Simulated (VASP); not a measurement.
# Ti (P6_3/mmc) in VASP: settings compared, part 2 of 2

VASP 6.6.1. The steps go on from the part before.

**4. Single point, revPBE+D3(BJ)**

This run uses another cell than the first one, of 16.09 Å³/atom.

INCAR reads:

```
PREC     = Accurate       # precision mode
ENCUT    = 500            # plane-wave cutoff, eV
EDIFF    = 1E-6           # SCF threshold, eV
ISMEAR   = -1             # smearing method
SIGMA    = 0.1            # smearing width, eV
LREAL    = F              # projectors in reciprocal space
LASPH    = T              # aspherical terms in the spheres
NELM     = 120            # most SCF steps
ALGO     = Normal         # electronic algorithm
ISIF     = 2              # what is computed and relaxed
LWAVE    = F              # write WAVECAR
LCHARG   = F              # write CHGCAR
GGA      = RE             # functional
IVDW     = 12             # dispersion correction
NBANDS   = 19             # bands
GGA_COMPAT= F
```

KPOINTS reads:

```
regular mesh
0
Gamma
  11 11 6
```

POSCAR reads:

```
Ti
1.0
    2.8615974574      0.0000000000      0.0000000000
   -1.4307987287      2.4782160935      0.0000000000
    0.0000000000      0.0000000000      4.5385414732
Ti
2
Direct
    0.3333333333      0.6666666667      0.2500000000
    0.6666666667      0.3333333333      0.7500000000
```

Potentials or basis: VASP PAW PBE potentials, release 64 (Ti_sv).

The run is started by

```
cat potpaw_PBE.64/Ti_sv/POTCAR > POTCAR
mpirun -np 1 vasp_std > vasp.out
```

OUTCAR:

```text
PREC = Accurate
   ENCUT = 500
   EDIFF = 1E-6
   ISMEAR = -1
   LREAL = F
   LASPH = T
   NELM = 120
   ISIF = 2
   GGA = RE
   IVDW = 12
 IVDW          = 12

 ion  position               nearest neighbor table
   1  0.333  0.667  0.250-   2 2.81   2 2.81   2 2.81   2 2.81   2 2.81   2 2.81
   2  0.667  0.333  0.750-   1 2.81   1 2.81   1 2.81   1 2.81   1 2.81   1 2.81

  LATTYP: Found a hexagonal cell.
 ALAT       =     2.8615974574
 C/A-ratio  =     1.5860167409

  Lattice vectors:

 A1 = (   2.8615974574,   0.0000000000,   0.0000000000)
 A2 = (  -1.4307987287,   2.4782160935,   0.0000000000)
 A3 = (   0.0000000000,   0.0000000000,   4.5385414732)

Analysis of symmetry for initial positions (statically):
=====================================================================
 Subroutine PRICEL returns:
 Original cell was already a primitive cell.

 Routine SETGRP: Setting up the symmetry group for a
 hexagonal supercell.

 Subroutine GETGRP returns: Found 24 space group operations
 (whereof 12 operations were pure point group operations)
 out of a pool of 24 trial point group operations.

The static configuration has the point symmetry D_3d.
 The point group associated with its full space group is D_6h.

Analysis of symmetry for dynamics (positions and initial velocities):
=====================================================================
 Subroutine PRICEL returns:
 Original cell was already a primitive cell.

 Routine SETGRP: Setting up the symmetry group for a
 hexagonal supercell.

 Subroutine GETGRP returns: Found 24 space group operations
 (whereof 12 operations were pure point group operations)
 out of a pool of 24 trial point group operations.

The dynamic configuration has the point symmetry D_3d.
 The point group associated with its full space group is D_6h.

 Subroutine INISYM returns: Found 24 space group operations
 (whereof 12 operations are pure point group operations),
 and found     1 'primitive' translations

----------------------------------------------------------------------------------------

                                     Primitive cell

  volume of cell :      32.1858

  direct lattice vectors                    reciprocal lattice vectors
     2.861597457  0.000000000  0.000000000     0.349455161  0.201758031  0.000000000
    -1.430798729  2.478216093  0.000000000     0.000000000  0.403516062  0.000000000
     0.000000000  0.000000000  4.538541473     0.000000000  0.000000000  0.220335102

  length of vectors
     2.861597457  2.861597457  4.538541473     0.403516062  0.403516062  0.220335102

  position of ions in fractional coordinates (direct lattice)
     0.333333333  0.666666667  0.250000000
     0.666666667  0.333333333  0.750000000

  ion indices of the primitive-cell ions
   primitive index   ion index
                 1           1
                 2           2

----------------------------------------------------------------------------------------

 KPOINTS: regular mesh

Automatic generation of k-mesh.
 Grid dimensions read from file:
 generate k-points for:   11   11    6

 Generating k-lattice:

  Cartesian coordinates                     Fractional coordinates (reciprocal lattice)
     0.031768651  0.018341639  0.000000000     0.090909091  0.000000000  0.000000000
     0.000000000  0.036683278  0.000000000     0.000000000  0.090909091  0.000000000
     0.000000000  0.000000000  0.036722517     0.000000000  0.000000000  0.166666667

  Length of vectors
     0.036683278  0.036683278  0.036722517

  Shift w.r.t. Gamma in fractional coordinates (k-lattice)
     0.000000000  0.000000000  0.000000000

 Subroutine IBZKPT returns following result:
 ===========================================

 Found     64 irreducible k-points:

 Following reciprocal coordinates:
            Coordinates               Weight
  0.000000  0.000000  0.000000      1.000000
  0.090909  0.000000  0.000000      6.000000
  0.181818  0.000000  0.000000      6.000000
  0.272727 -0.000000  0.000000      6.000000
  0.363636 -0.000000  0.000000      6.000000
  0.454545 -0.000000  0.000000      6.000000
[... 16 lines left out ...]
  0.090909  0.090909  0.166667     12.000000
  0.181818  0.090909  0.166667     24.000000
 [... further k-points ...]
   k-points           NKPTS =     64   k-points in BZ     NKDIM =     64   number of bands    NBANDS=     19
   number of dos      NEDOS =    301   number of ions     NIONS =      2
   total plane-waves  NPLWV =  20736
   dimension x,y,z NGX =    24 NGY =   24 NGZ =   36
   dimension x,y,z NGXF=    48 NGYF=   48 NGZF=   72
   ions per type =               2
   NGX,Y,Z   is equivalent  to a cutoff of  13.94, 13.94, 13.19 a.u.
   NGXF,Y,Z  is equivalent  to a cutoff of  27.89, 27.89, 26.37 a.u.
 SYSTEM =  unknown system
   PREC   = accura    normal or accurate (medium, high low for compatibility)
   ISTART =      0    job   : 0-new  1-cont  2-samecut
   ICHARG =      2    charge: 1-file 2-atom 10-const
   ISPIN  =      1    spin polarized calculation?
   LNONCOLLINEAR =      F non collinear calculations
   LSORBIT =      F    spin-orbit coupling
   LASPH  =      T    aspherical Exc in radial PAW
   ENCUT  =  500.0 eV  36.75 Ry    6.06 a.u.   5.22  5.22  8.27*2*pi/ulx,y,z
   NELM   =    120;   NELMIN=  2; NELMDL= -5     # of ELM steps
   EDIFF  = 0.1E-05   stopping-criterion for ELM
   LREAL  =      F    real-space projection
   EDIFFG = 0.1E-04   stopping-criterion for IOM
   NSW    =      0    number of steps for IOM
   IBRION =     -1    ionic relax: 0-MD 1-quasi-New 2-CG
   NFREE  =      0    steps in history (QN), initial steepest desc. (CG)
   ISIF   =      2    stress and relaxation
   ISYM   =      2    0-nonsym 1-usesym 2-fastsym
   POTIM  = 0.5000    time-step for ionic-motion
   TEBEG  =    0.0;   TEEND  =   0.0 temperature during run
   PSTRESS=    0.0 pullay stress
   NELECT =      24.0000    total number of electrons
   NUPDOWN=      -1.0000    fix difference up-down
   EMIN   =  10.00;   EMAX   =-10.00  energy-range for DOS
   EFERMI =   0.00;   METHOD = LEGACY
   ISMEAR =    -1;   SIGMA  =   0.10  broadening in eV -4-tet -1-fermi 0-gaus
   EFERMI_NEDOS =   21; number of points for ismear=-14 and -15
   IALGO  =     38    algorithm
   IMIX   =      4    mixing-type and parameters
     AMIX     =   0.40;   BMIX     =  1.00
     AMIX_MAG =   1.60;   BMIX_MAG =  1.00
  volume/ion in A,a.u.               =      16.09       108.60
  Fermi-wavevector in a.u.,A,eV,Ry     =   1.484535  2.805365 29.985138  2.203845
  Thomas-Fermi vector in A             =   2.598060
   LORBIT       =      0    0 simple, 1 ext, 2 COOP (PROOUT), +10 PAW based schemes
   GGA     = RE    functional components
   LHFCALC =     F    Hartree Fock is set to
   AEXX    =    0.0000 exact exchange contribution
   IVDW    =    12    specifies the selected vdW correction
   LEPSILON=     F    determine dielectric tensor
   LRPA    =     F    only Hartree local field effects (RPA)
 non-spin polarized calculation
  energy-cutoff  :      500.00
  volume of cell :       32.19
 maximum number of plane-waves:       829
 NGX is ok and might be reduce to    24

 number of electron      24.0000004 magnetization

 Free energy of the ion-electron system (eV)
  ---------------------------------------------------
  ext. energy  EPLUGINS =         0.00000000
  ---------------------------------------------------
  free energy    TOTEN  =       -14.95635700 eV

  energy without entropy =      -14.88466869  energy(sigma->0) =      -14.92051285

 E-fermi :   9.2365     XC(G=0): -11.7832

 val. band max:        9.1913147531   @ k =   0.3636   0.1818   0.3333
 cond. band min:       9.2440757524   @ k =   0.0909   0.0909   0.0000
 fundamental gap:      0.0527609993
 Fermi energy:         9.2365455413

 k-point     1 :       0.0000    0.0000    0.0000
  band No.  band energies     occupation
      1     -47.5787      2.00000
      2     -47.3956      2.00000
      3     -24.2014      2.00000
      4     -23.4037      2.00000
      5     -23.4037      2.00000
      6     -23.3047      2.00000
[... 11 lines left out ...]
     18      11.0390      0.00000
     19      12.7212      0.00000
[... 485 lines left out ...]
 k-point    24 :       0.1818    0.0909    0.1667
  band No.  band energies     occupation
      1     -47.5023      2.00000
      2     -47.3814      2.00000
      3     -24.0300      2.00000
      4     -23.6498      2.00000
      5     -23.6110      2.00000
      6     -23.4825      2.00000
[... 11 lines left out ...]
     18      11.7730      0.00000
     19      12.9316      0.00000

 [... further k-points ...]

------------------------ aborting loop because EDIFF is reached ----------------------------------------

 Edisp (eV)   -2.42509

 E8    (eV) :    -1.7614

  FORCE on cell =-STRESS in cart. coord.  units (eV):
  Direction    XX          YY          ZZ          XY          YZ          ZX
  --------------------------------------------------------------------------------------
  -------------------------------------------------------------------------------------
  Total      -0.08554    -0.08554    -0.09124     0.00000    -0.00000     0.00000
  in kB      -4.25798    -4.25798    -4.54185     0.00000    -0.00000     0.00000
  external pressure =       -4.35 kB  Pullay stress =        0.00 kB

 VOLUME and BASIS-vectors are now :
 -----------------------------------------------------------------------------
  energy-cutoff  :      500.00
  volume of cell :       32.19
      direct lattice vectors                 reciprocal lattice vectors
     2.861597457  0.000000000  0.000000000     0.349455161  0.201758031  0.000000000
    -1.430798729  2.478216093  0.000000000     0.000000000  0.403516062  0.000000000
     0.000000000  0.000000000  4.538541473     0.000000000  0.000000000  0.220335102

 POSITION                                       TOTAL-FORCE (eV/Angst)
 -----------------------------------------------------------------------------------
     -0.00000      1.65214      1.13464        -0.000000      0.000000      0.000000
      1.43080      0.82607      3.40391         0.000000      0.000000      0.000000
 -----------------------------------------------------------------------------------
    total drift:                               -0.000000      0.000000     -0.000000

  FREE ENERGIE OF THE ION-ELECTRON SYSTEM (eV)
  ---------------------------------------------------
  free  energy   TOTEN  =       -17.3814455187 eV

  energy  without entropy=      -17.3097572063  energy(sigma->0) =      -17.34560136
```

It took 28 s on 1 thread of Intel Xeon 8481C, shared host; peak memory 0.18 GiB.

What came out:

* Free energy: -17.3814 eV
* Pressure: -0.4 GPa
* Band gap on the k mesh: zero (bands 12 and 13 overlap by 1.03 eV)
* Dispersion energy per atom: -1.213 eV

Caveat: the dispersion term is far too large for a dense solid, which distorts pressure and volume; the PAW data sets were made with another functional, which shifts forces and pressure a little.

**5. Summary**

| task | level | cell | gap on the mesh (eV) | pressure (GPa) | relaxed volume (Å³/atom) |
| --- | --- | --- | --- | --- | --- |
| relaxation of cell and atoms | PBE+D3(BJ) | relaxed from a = 2.950, b = 2.950, c = 4.680 Å, angles 90.0, 90.0, 120.0°, 2 atoms | none | 0.0 | 16.48 |
| relaxation of cell and atoms | PBE+D4 | relaxed from a = 2.950, b = 2.950, c = 4.680 Å, angles 90.0, 90.0, 120.0°, 2 atoms | none | 0.0 | 17.08 |
| single point | revPBE+D3(BJ) | a = 2.862, b = 2.862, c = 4.539 Å, angles 90.0, 90.0, 120.0°, 2 atoms | none | -0.4 | - |

Alike in all rows: potentials or basis VASP PAW PBE potentials, release 64 (Ti_sv); no spin polarisation; k mesh 11 × 11 × 6; cutoff (eV) 500; smearing fermi-dirac 0.1 eV.

Caveats: the dispersion term is far too large for a dense solid, which distorts pressure and volume (at least some runs); the PAW data sets were made with another functional, which shifts forces and pressure a little (at least some runs).

Absolute energies hang on the potentials; compare differences alone.

The gap in the log of VASP goes by the Fermi energy; the results here count the filled bands.